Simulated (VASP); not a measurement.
# WF3 in VASP: single point with PBE

Aim: the single point of WF3 with PBE.

Everything below comes from runs of VASP 6.6.1. Logs are shortened: lines on timing, memory, paths and dates and some standing lists are left out, and cuts for length are marked.

### Step 1. The cell of the first run

The cell holds a slab with vacuum, 16 atoms: a = 5.175 Å, b = 6.623 Å, c = 13.818 Å, α = 90.00°, β = 90.00°, γ = 67.02°.

### Step 2. Single point, PBE

Input file INCAR:

```
SYSTEM = WF3
ALGO     = Normal         ! electronic algorithm
EDIFF    = 1E-6           ! SCF threshold, eV
ENCUT    = 520            ! plane-wave cutoff, eV
GGA      = PE             ! functional
GGA_COMPAT= .False.      
ISIF     = 2              ! what is computed and relaxed
ISMEAR   = -1             ! smearing method
LASPH    = .True.         ! aspherical terms in the spheres
LCHARG   = .True.         ! write CHGCAR
LELF     = .True.         ! ELF
LREAL    = .False.        ! projectors in reciprocal space
LVHAR    = .True.       
LWAVE    = .False.        ! write WAVECAR
NBANDS   = 84             ! bands
NELM     = 120            ! most SCF steps
NELMDL   = -8           
PREC     = Accurate       ! precision mode
SIGMA    = 0.1            ! smearing width, eV
```

Input file KPOINTS:

```
k-points
0
Gamma
  4 3 1
  0 0 0
```

Input file POSCAR:

```
WF3
1.0
    5.1754900000      0.0000000000      0.0000000000
    2.5860570000      6.0968140000      0.0000000000
    0.0000000000      0.0000000000     13.8178740000
W F
4 12
Direct
    0.4277950000      0.0727120000      0.1963070000
    0.2640730000      0.5147370000      0.4101000000
    0.2110550000      0.6039960000      0.1267590000
    0.9771550000      0.0945980000      0.3636100000
    0.6167540000      0.2751490000      0.0560730000
    0.3259740000      0.7922350000      0.3100020000
    0.8492260000      0.8873270000      0.0194250000
    0.6621000000      0.3709370000      0.2478220000
    0.9903670000      0.0027790000      0.1690920000
    0.7671410000      0.4750010000      0.3811770000
    0.3248990000      0.8931050000      0.0346180000
    0.0316500000      0.3914750000      0.2569760000
    0.1379690000      0.3008560000      0.0696990000
    0.9241450000      0.7385630000      0.2927180000
    0.6487670000      0.6720470000      0.1596440000
    0.4892850000      0.1156890000      0.3753980000
```

Potentials or basis: VASP PAW PBE potentials, release 64 (W_sv, F).

The run is started by

```bash
$ cat potpaw_PBE.64/W_sv/POTCAR potpaw_PBE.64/F/POTCAR > POTCAR
$ mpirun -np 1 vasp_std > vasp.out
```

OUTCAR:

```text
SYSTEM = WF3
   EDIFF = 1E-6
   ENCUT = 520
   GGA = PE
   ISIF = 2
   ISMEAR = -1
   LASPH = .True.
   LREAL = .False.
   NELM = 120
   NELMDL = -8
   PREC = Accurate

 ion  position               nearest neighbor table
   1  0.428  0.073  0.196-  13 2.41  12 2.45  15 2.50   9 2.51  16 2.53   6 2.64  11 2.68   4 3.25
                             3 3.39
   2  0.264  0.515  0.410-   6 2.42  14 2.43  16 2.48  10 2.54
   3  0.211  0.604  0.127-  13 2.32   9 2.50  15 2.52   7 2.55  11 2.55   5 2.56  12 2.66  14 2.69
                             1 3.39
   4  0.977  0.095  0.364-   6 2.23  10 2.33  16 2.48   8 2.50  12 2.56  14 2.66   1 3.25
   5  0.617  0.275  0.056-   3 2.56
   6  0.326  0.792  0.310-   4 2.23   2 2.42   1 2.64
   7  0.849  0.887  0.019-   3 2.55
   8  0.662  0.371  0.248-   4 2.50
   9  0.990  0.003  0.169-   3 2.50   1 2.51
  10  0.767  0.475  0.381-   4 2.33   2 2.54
  11  0.325  0.893  0.035-   3 2.55   1 2.68
  12  0.032  0.391  0.257-   1 2.45   4 2.56   3 2.66
  13  0.138  0.301  0.070-   3 2.32   1 2.41
  14  0.924  0.739  0.293-   2 2.43   4 2.66   3 2.69
  15  0.649  0.672  0.160-   1 2.50   3 2.52
  16  0.489  0.116  0.375-   4 2.48   2 2.48   1 2.53

  LATTYP: Found a simple monoclinic cell.
 ALAT       =     5.1754900000
 B/A-ratio  =     2.6698677806
 C/A-ratio  =     1.2796083222
 COS(beta)  =    -0.3904896824

  Lattice vectors:

 A1 = (   5.1754900000,   0.0000000000,   0.0000000000)
 A2 = (   0.0000000000,   0.0000000000,  13.8178740000)
 A3 = (  -2.5860570000,  -6.0968140000,   0.0000000000)

Analysis of symmetry for initial positions (statically):
=====================================================================
 Subroutine PRICEL returns:
 Original cell was already a primitive cell.

 Routine SETGRP: Setting up the symmetry group for a
 simple monoclinic supercell.

 Subroutine GETGRP returns: Found  1 space group operations
 (whereof  1 operations were pure point group operations)
 out of a pool of  4 trial point group operations.

The static configuration has the point symmetry C_1 .

Analysis of symmetry for dynamics (positions and initial velocities):
=====================================================================
 Subroutine PRICEL returns:
 Original cell was already a primitive cell.

 Routine SETGRP: Setting up the symmetry group for a
 simple monoclinic supercell.

 Subroutine GETGRP returns: Found  1 space group operations
 (whereof  1 operations were pure point group operations)
 out of a pool of  4 trial point group operations.

The dynamic configuration has the point symmetry C_1 .

 Subroutine INISYM returns: Found  1 space group operations
 (whereof  1 operations are pure point group operations),
 and found     1 'primitive' translations

----------------------------------------------------------------------------------------

                                     Primitive cell

  volume of cell :     436.0092

  direct lattice vectors                    reciprocal lattice vectors
     5.175490000  0.000000000  0.000000000     0.193218420 -0.081956551  0.000000000
     2.586057000  6.096814000  0.000000000     0.000000000  0.164020093  0.000000000
     0.000000000  0.000000000 13.817874000     0.000000000  0.000000000  0.072370033

  length of vectors
     5.175490000  6.622600075 13.817874000     0.209881476  0.164020093  0.072370033

  position of ions in fractional coordinates (direct lattice)
     0.427795000  0.072712000  0.196307000
     0.264073000  0.514737000  0.410100000
     0.211055000  0.603996000  0.126759000
     0.977155000  0.094598000  0.363610000
     0.616754000  0.275149000  0.056073000
     0.325974000  0.792235000  0.310002000
[... 8 lines left out ...]
     0.648767000  0.672047000  0.159644000
     0.489285000  0.115689000  0.375398000

  ion indices of the primitive-cell ions
   primitive index   ion index
                 1           1
                 2           2
                 3           3
                 4           4
                 5           5
                 6           6
[... 8 lines left out ...]
                15          15
                16          16

----------------------------------------------------------------------------------------

 KPOINTS: k-points

Automatic generation of k-mesh.
 Grid dimensions read from file:
 generate k-points for:    4    3    1

 Generating k-lattice:

  Cartesian coordinates                     Fractional coordinates (reciprocal lattice)
     0.048304605 -0.020489138  0.000000000     0.250000000  0.000000000  0.000000000
     0.000000000  0.054673364  0.000000000     0.000000000  0.333333333  0.000000000
     0.000000000  0.000000000  0.072370033     0.000000000  0.000000000  1.000000000

  Length of vectors
     0.052470369  0.054673364  0.072370033

  Shift w.r.t. Gamma in fractional coordinates (k-lattice)
     0.000000000  0.000000000  0.000000000

 Subroutine IBZKPT returns following result:
 ===========================================

 Found      7 irreducible k-points:

 Following reciprocal coordinates:
            Coordinates               Weight
  0.000000  0.000000  0.000000      1.000000
  0.250000  0.000000  0.000000      2.000000
  0.500000  0.000000  0.000000      1.000000
  0.000000  0.333333  0.000000      2.000000
  0.250000  0.333333  0.000000      2.000000
  0.500000  0.333333  0.000000      2.000000
 -0.250000  0.333333  0.000000      2.000000
   k-points           NKPTS =      7   k-points in BZ     NKDIM =      7   number of bands    NBANDS=     84
   number of dos      NEDOS =    301   number of ions     NIONS =     16
   total plane-waves  NPLWV = 216000
   dimension x,y,z NGX =    40 NGY =   50 NGZ =  108
   dimension x,y,z NGXF=    80 NGYF=  100 NGZF=  216
   ions per type =               4  12
   NGX,Y,Z   is equivalent  to a cutoff of  12.85, 12.55, 12.99 a.u.
   NGXF,Y,Z  is equivalent  to a cutoff of  25.70, 25.10, 25.99 a.u.
 SYSTEM =  WF3
   PREC   = accura    normal or accurate (medium, high low for compatibility)
   ISTART =      0    job   : 0-new  1-cont  2-samecut
   ICHARG =      2    charge: 1-file 2-atom 10-const
   ISPIN  =      1    spin polarized calculation?
   LNONCOLLINEAR =      F non collinear calculations
   LSORBIT =      F    spin-orbit coupling
   LASPH  =      T    aspherical Exc in radial PAW
   ENCUT  =  520.0 eV  38.22 Ry    6.18 a.u.   9.62 12.31 25.69*2*pi/ulx,y,z
   NELM   =    120;   NELMIN=  2; NELMDL= -8     # of ELM steps
   EDIFF  = 0.1E-05   stopping-criterion for ELM
   LREAL  =      F    real-space projection
   EDIFFG = 0.1E-04   stopping-criterion for IOM
   NSW    =      0    number of steps for IOM
   IBRION =     -1    ionic relax: 0-MD 1-quasi-New 2-CG
   NFREE  =      0    steps in history (QN), initial steepest desc. (CG)
   ISIF   =      2    stress and relaxation
   ISYM   =      2    0-nonsym 1-usesym 2-fastsym
   POTIM  = 0.5000    time-step for ionic-motion
   TEBEG  =    0.0;   TEEND  =   0.0 temperature during run
   PSTRESS=    0.0 pullay stress
   NELECT =     140.0000    total number of electrons
   NUPDOWN=      -1.0000    fix difference up-down
   EMIN   =  10.00;   EMAX   =-10.00  energy-range for DOS
   EFERMI =   0.00;   METHOD = LEGACY
   ISMEAR =    -1;   SIGMA  =   0.10  broadening in eV -4-tet -1-fermi 0-gaus
   EFERMI_NEDOS =   21; number of points for ismear=-14 and -15
   IALGO  =     38    algorithm
   IMIX   =      4    mixing-type and parameters
     AMIX     =   0.40;   BMIX     =  1.00
     AMIX_MAG =   1.60;   BMIX_MAG =  1.00
  volume/ion in A,a.u.               =      27.25       183.90
  Fermi-wavevector in a.u.,A,eV,Ry     =   1.121034  2.118448 17.098690  1.256718
  Thomas-Fermi vector in A             =   2.257685
   LORBIT       =      0    0 simple, 1 ext, 2 COOP (PROOUT), +10 PAW based schemes
   GGA     = PE    functional components
   LHFCALC =     F    Hartree Fock is set to
   AEXX    =    0.0000 exact exchange contribution
   IVDW    =     0    specifies the selected vdW correction
   LEPSILON=     F    determine dielectric tensor
   LRPA    =     F    only Hartree local field effects (RPA)
 non-spin polarized calculation
  energy-cutoff  :      520.00
  volume of cell :      436.01
 maximum number of plane-waves:     11801
 NGX is ok and might be reduce to    40
   NGX = 19   NGY = 25   NGZ = 51

 number of electron     139.9999994 magnetization

 Free energy of the ion-electron system (eV)
  ---------------------------------------------------
  ext. energy  EPLUGINS =         0.00000000
  ---------------------------------------------------
  free energy    TOTEN  =       -75.23168327 eV

  energy without entropy =      -74.42853332  energy(sigma->0) =      -74.83010829

 E-fermi :  -1.8628     XC(G=0):  -6.1036

 val. band max:       -1.8708535967   @ k =   0.0000   0.3333   0.0000
 cond. band min:      -1.8592983688   @ k =   0.2500   0.3333   0.0000
 fundamental gap:      0.0115552279
 Fermi energy:        -1.8628312399

 k-point     1 :       0.0000    0.0000    0.0000
  band No.  band energies     occupation
      1     -78.3872      2.00000
      2     -78.1973      2.00000
      3     -77.5673      2.00000
      4     -77.2362      2.00000
      5     -42.4438      2.00000
      6     -42.3589      2.00000
[... 74 lines left out ...]
     81      -1.1099      0.00107
     82      -1.0460      0.00057

 k-point     2 :       0.2500    0.0000    0.0000
  band No.  band energies     occupation
      1     -78.3872      2.00000
      2     -78.1973      2.00000
      3     -77.5673      2.00000
      4     -77.2362      2.00000
      5     -42.4441      2.00000
      6     -42.3589      2.00000
[... 74 lines left out ...]
     81      -1.0485      0.00058
     82      -0.9921      0.00033

 k-point     3 :       0.5000    0.0000    0.0000
  band No.  band energies     occupation
      1     -78.3872      2.00000
      2     -78.1973      2.00000
      3     -77.5673      2.00000
      4     -77.2362      2.00000
      5     -42.4443      2.00000
      6     -42.3589      2.00000
[... 74 lines left out ...]
     81      -0.9777      0.00029
     82      -0.8613      0.00009

 k-point     4 :       0.0000    0.3333    0.0000
  band No.  band energies     occupation
      1     -78.3872      2.00000
      2     -78.1973      2.00000
      3     -77.5673      2.00000
      4     -77.2362      2.00000
      5     -42.4435      2.00000
      6     -42.3587      2.00000
[... 74 lines left out ...]
     81      -1.1198      0.00118
     82      -0.9991      0.00035

 k-point     5 :       0.2500    0.3333    0.0000
  band No.  band energies     occupation
      1     -78.3872      2.00000
      2     -78.1973      2.00000
      3     -77.5673      2.00000
      4     -77.2362      2.00000
      5     -42.4436      2.00000
      6     -42.3590      2.00000
[... 74 lines left out ...]
     81      -1.0520      0.00060
     82      -0.9652      0.00025

 k-point     6 :       0.5000    0.3333    0.0000
  band No.  band energies     occupation
      1     -78.3872      2.00000
      2     -78.1973      2.00000
      3     -77.5673      2.00000
      4     -77.2362      2.00000
      5     -42.4439      2.00000
      6     -42.3590      2.00000
[... 74 lines left out ...]
     81      -0.9539      0.00023
     82      -0.8655      0.00009

 k-point     7 :      -0.2500    0.3333    0.0000
  band No.  band energies     occupation
      1     -78.3872      2.00000
      2     -78.1973      2.00000
      3     -77.5673      2.00000
      4     -77.2362      2.00000
      5     -42.4437      2.00000
      6     -42.3587      2.00000
[... 74 lines left out ...]
     81      -1.0527      0.00061
     82      -0.9325      0.00018
 [bands above 82 left out]

------------------------ aborting loop because EDIFF is reached ----------------------------------------

  FORCE on cell =-STRESS in cart. coord.  units (eV):
  Direction    XX          YY          ZZ          XY          YZ          ZX
  --------------------------------------------------------------------------------------
  -------------------------------------------------------------------------------------
  Total      -25.3990738    -45.9762553    -21.5498327      1.7366189      4.2934944      1.3731848
  in kB      -93.3324819   -168.9462400    -79.1879020      6.3814514     15.7770511      5.0459613
  external PRESSURE =    -113.8222080 kB  Pullay stress =       0.0000000 kB

 VOLUME and BASIS-vectors are now :
 -----------------------------------------------------------------------------
  energy-cutoff  :      520.00
  volume of cell :      436.01
      direct lattice vectors                 reciprocal lattice vectors
     5.175490000  0.000000000  0.000000000     0.193218420 -0.081956551  0.000000000
     2.586057000  6.096814000  0.000000000     0.000000000  0.164020093  0.000000000
     0.000000000  0.000000000 13.817874000     0.000000000  0.000000000  0.072370033

 POSITION                                       TOTAL-FORCE (eV/Angst)
 -----------------------------------------------------------------------------------
      2.40209      0.44331      2.71255        -2.834486      1.101619     -2.853357
      2.69785      3.13826      5.66671        -0.134110      1.347096     -3.836065
      2.65428      3.68245      1.75154         0.493919      0.320224     -2.964711
      5.30189      0.57675      5.02432         0.856092      0.237975     -3.500373
      3.90356      1.67753      0.77481        -1.483785      2.153936      1.676412
      3.73584      4.83011      4.28357         0.011671      1.295580      1.721364
[... 8 lines left out ...]
      5.09564      4.09735      2.20594        -0.729384      1.784799     -0.217096
      2.83147      0.70533      5.18720         0.814319      0.365437     -0.398833
 -----------------------------------------------------------------------------------
    total drift:                                0.000415      0.003544     -0.002702

  FREE ENERGIE OF THE ION-ELECTRON SYSTEM (eV)
  ---------------------------------------------------
  free  energy   TOTEN  =       -75.2316832704 eV

  energy  without entropy=      -74.4285333174  energy(sigma->0) =      -74.83010829
```

Wall time 20 min (1 thread of Oxide Virtual Turin-like, shared host); peak memory 0.55 GiB.

Results:

```
Free energy            : -75.2317 eV
Largest force          : 5.863 eV/Å
Band gap on the k mesh : zero (bands 70 and 71 overlap by 0.10 eV)
```

Forces in eV/Å, atoms in the order of the input:
```
W   -2.834  1.102 -2.853
W   -0.134  1.347 -3.836
W    0.494  0.320 -2.965
W    0.856  0.238 -3.500
F   -1.484  2.154  1.676
F    0.012  1.296  1.721
F    0.587 -2.807  1.549
F   -4.612 -2.343 -0.417
F    1.093 -1.331  1.263
F   -1.069 -1.054  3.960
F   -0.224 -1.265  1.920
F    5.147 -2.343 -1.547
F    1.541  1.634  2.395
F    0.544  0.904  1.249
F   -0.729  1.785 -0.217
F    0.814  0.365 -0.399
```

Levels at points of the mesh, in eV from the Fermi level:
| k point | band 65 | band 66 | band 67 | band 68 | band 69 | band 70 | band 71 | band 72 | band 73 | band 74 |
| --- | --- | --- | --- | --- | --- | --- | --- | --- | --- | --- |
| (0.00, 0.00, 0.00) | -0.52 | -0.51 | -0.43 | -0.33 | -0.22 | -0.05 | -0.04 | 0.07 | 0.11 | 0.14 |
| (0.50, 0.00, 0.00) | -0.48 | -0.41 | -0.22 | -0.11 | -0.04 | 0.00 | 0.07 | 0.14 | 0.25 | 0.35 |

Caveat: there is no dipole correction, which matters where the two faces differ; spin-orbit coupling is left out, which moves the levels of the heavy elements.
